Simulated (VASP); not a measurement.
Input of a VASP 6.6.1 run:

The input INCAR:

```
PREC = Accurate
ENCUT = 520
EDIFF = 1E-7
ISMEAR = 0
SIGMA = 0.15
LREAL = F
LASPH = T
NELM = 60
ALGO = Normal
ISIF = 2
LWAVE = F
LCHARG = T
GGA = CA
LELF = T
LVHAR = T
NBANDS = 16
```

The input KPOINTS:

```
Automatic mesh
0
Gamma
  18 18 10
```

The input POSCAR:

```
Ir
1.0
    2.8946000000      0.0000000000      0.0000000000
   -1.4473000000      2.5067971338      0.0000000000
    0.0000000000      0.0000000000      4.6055000000
Ir
2
Direct
    0.6666666667      0.3333333333      0.7500000000
    0.3333333333      0.6666666667      0.2500000000
```

Potentials or basis: VASP PAW LDA potentials, release 64 (Ir).

Launch:

```bash
$ cat potpaw_LDA.64/Ir/POTCAR > POTCAR
$ mpirun -np 1 vasp_std > vasp.out
```

What does it give for the pressure?

-44.8 GPa.

Predict the band gap on the k mesh.

zero (bands 9 and 10 overlap by 2.57 eV).

Stress tensor (GPa, compression positive):
```
-45.41   0.00   0.00
  0.00 -45.41   0.00
  0.00   0.00 -43.46
```

Caveat: the cell stands under tension; spin-orbit coupling is left out, which moves the levels of the heavy elements.

Time and hardware: the LDA single point behind this (2 atoms in its input) took 66 s of wall time on one MPI rank of Intel Xeon Platinum 8259CL (Skylake/Cascade Lake). The host was shared with other jobs, which can slow a run.
